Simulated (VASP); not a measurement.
Input of a VASP 6.6.1 run:

File INCAR:

```
SYSTEM = HfC
PREC = Accurate ; ENCUT = 520
EDIFF = 1E-7 ; ISMEAR = 0
SIGMA = 0.1 ; LREAL = .False.
LASPH = .True. ; NELM = 150
ALGO = Normal ; ISIF = 2
LWAVE = .False. ; LCHARG = .False.
MAGMOM = 0 0 0 0 0 0 0 0 0 0 0 0 0 0 0 0 0 0 0 0 0 0 0 0 ; LORBIT = 11
LSORBIT = .True. ; GGA_COMPAT = .False.
LORBMOM = .True. ; LMAXMIX = 4
LDIPOL = .True. ; IDIPOL = 3
DIPOL = 0.5 0.5 0.500 ; GGA = PE
NBANDS = 74 ; KPAR = 4
```

File KPOINTS:

```
Automatic mesh
0
Gamma
  12 12 1
  0 0 0
```

File POSCAR:

```
HfC
1.0
    3.2891025716      0.0000000000      0.0000000000
   -1.6445512858      2.8484463827      0.0000000000
    0.0000000000      0.0000000000     24.3993935142
Hf C
4 4
Direct
    0.3333333333      0.6666666667      0.3132490143
    0.0000000000      0.0000000000      0.4198762162
    0.6666666667      0.3333333333      0.5276774270
    0.3333333333      0.6666666667      0.6381430261
    0.6666666667      0.3333333333      0.3602900007
    0.3333333333      0.6666666667      0.4731690101
    0.0000000000      0.0000000000      0.5828625420
    0.6666666667      0.3333333333      0.6847327636
```

Potentials or basis: VASP PAW PBE potentials, release 64 (Hf_pv, C).

Launch:

```console
$ cat potpaw_PBE.64/Hf_pv/POTCAR potpaw_PBE.64/C/POTCAR > POTCAR
$ mpirun -np 4 vasp_ncl > vasp.out
```

Predict the largest force.

0.084 eV/Å.

What does it give for the net moment?

0.00 μB per cell.

Moments on the atoms (μB; x, y, z):
```
Hf  0.00 0.00 0.00
Hf  0.00 0.00 0.00
Hf  0.00 0.00 0.00
Hf  0.00 0.00 0.00
C   0.00 0.00 0.00
C   0.00 0.00 0.00
C   0.00 0.00 0.00
C   0.00 0.00 0.00
```

The PBE single point with spin-orbit coupling behind this (8 atoms in its input) needed 22 min on 4 MPI ranks of virtual AMD Turin. The host was shared, so the time is rough.
